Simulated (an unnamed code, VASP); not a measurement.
# Two plane-wave programs on HfO2

```
Hf O
1.0
     3.25221    0.00000    0.00000
    -1.62611    2.81650    0.00000
     0.00000    0.00000    5.60170
Hf O
1 2
Direct
  0.00000 0.00000 0.00000
  0.33333 0.66667 0.17312
  0.66667 0.33333 0.82688
```

Alike in both runs: task single point; functional HSE06; k mesh 6 × 6 × 4; occupations gaussian, width 0.05 eV; no spin polarisation.

```csv
,VASP,unnamed code
version,VASP 6.6.1,unnamed code
potentials or method,"VASP PAW PBE potentials, release 64 (Hf_pv, O)","scalar-relativistic, plane waves, PAW"
plane-wave cutoff (eV),520,420
valence electrons in the cell,22,38
```

```tsv
	VASP	unnamed code	unnamed code less VASP
gap on the k mesh at the Fermi level (eV)	6.36	6.41	+0.056
least direct gap on the mesh (eV)	6.65	6.71	+0.058
pressure (GPa)	-6.2	-3.4	+2.78
traceless stress, the component that is largest in VASP (GPa)	1.90	0.69	-1.205
rms of the force components (eV/Å)	0.323	0.209	-0.1137
```

Atom by atom the forces differ by 0.114 eV/Å (rms over components). VASP's potentials hold 22 valence electrons a cell and the unnamed code's 38, so a difference there can come from the potentials and not from the codes. The unnamed code's warnings: stress exchange threshold loose, stress scf threshold loose.

Spin-orbit coupling is off throughout.

Cost of the runs:

|  | VASP | unnamed code |
| --- | --- | --- |
| wall time | not given | 34 s |
| run on | 1 core | 2 threads |
| processor | virtual AMD Turin | Arm Neoverse V2 |
| launch command | `mpirun -np 1 vasp_std > vasp.out` | `dft run input.yaml --threads 2 --pin off --max-ram 2662MiB --backend cpu --events-out ev --progress --plain --runs-dir out` |

Each time is that of a single run on a host shared with other jobs, which can slow it. A time includes anything else that the run computed. The unnamed code was a development build. These times show the scale of the cost.
